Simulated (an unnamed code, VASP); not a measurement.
# S: VASP beside the unnamed code

```
S
1.0
    -1.67936    1.67936    2.55490
     1.67936   -1.67936    2.55490
     1.67936    1.67936   -2.55490
S
1
Direct
  0.00000 0.00000 0.00000
```

Alike in both runs: task single point; functional PBE; k mesh 8 × 8 × 8; occupations gaussian, width 0.1 eV; no spin polarisation.

```csv
,VASP,unnamed code
version,VASP 6.6.1,unnamed code
potentials or method,"VASP PAW PBE potentials, release 64 (S)","scalar-relativistic, plane waves, PAW"
plane-wave cutoff (eV),500,420
valence electrons in the cell,6,6
```

The unnamed code gave:

* gap on the k mesh at the Fermi level (eV): none
* pressure (GPa): -11.8
* traceless stress, the component that is largest in VASP (GPa): 2.30

Task: What did VASP give for the same quantities?

Result: gap on the k mesh at the Fermi level (eV): none; pressure (GPa): -11.9; traceless stress, the component that is largest in VASP (GPa): 2.30.

A gap of «none» marks a metal or a gap that the smearing closes. With one functional, cell and mesh, what is left measures potentials, basis and numerics.

Run times:

- unnamed code: 0.24 s of wall time on 4 threads (processor not recorded), started by `dft run input.yaml --threads 4 --pin off --max-ram 8192MiB --backend cpu --events-out ev --progress --plain --runs-dir out`.

Each run was timed once on a host shared with other jobs, which can slow it. A run may also have computed things that aren't shown. The unnamed code was a development build.
